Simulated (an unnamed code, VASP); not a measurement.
## Two plane-wave programs on Fe3Ge

```
Fe Ge
1.0
     3.66050    0.00000    0.00000
     0.00000    3.66050    0.00000
     0.00000    0.00000    3.66050
Fe Ge
3 1
Direct
  0.00000 0.50000 0.50000
  0.50000 0.50000 0.00000
  0.50000 0.00000 0.50000
  0.00000 0.00000 0.00000
```

Alike in both runs: task single point; functional PBEsol; k mesh 12 × 12 × 12; occupations gaussian, width 0.1 eV; collinear spin.

|  | VASP | unnamed code |
| --- | --- | --- |
| version | VASP 6.6.1 | unnamed code |
| potentials or method | VASP PAW PBE potentials, release 64 (Fe, Ge_d) | scalar-relativistic, plane waves, PAW |
| plane-wave cutoff (eV) | 600 | 420 |
| valence electrons in the cell | 38 | 62 |

|  | VASP | unnamed code | unnamed code less VASP |
| --- | --- | --- | --- |
| gap on the k mesh at the Fermi level (eV) | none | none | - |
| pressure (GPa) | -11.2 | -11.4 | -0.19 |
| net moment per atom (μB) | 1.61 | 1.61 | 0.000 |
| size of the moment on the site where the two differ most (μB) | 0.14 | 0.12 | -0.022 |

VASP's potentials were made for PBE, not for PBEsol. Site moments also hang on the region over which each program counts them. A gap of «none» marks a metal or a gap that the smearing closes. VASP's potentials hold 38 valence electrons a cell and the unnamed code's 62, so a difference there can come from the potentials and not from the codes.

Time and hardware:

- unnamed code: 32 s of wall time on 1 thread of an Arm Neoverse V2, started by `dft run input.yaml --threads 1 --pin off --max-ram 2560MiB --backend cpu --events-out ev --progress --plain --runs-dir out`.

Each time is that of a single run on a shared host, so it is rough. A time includes anything else that the run computed. The unnamed code was a development build. These times show the scale of the cost.
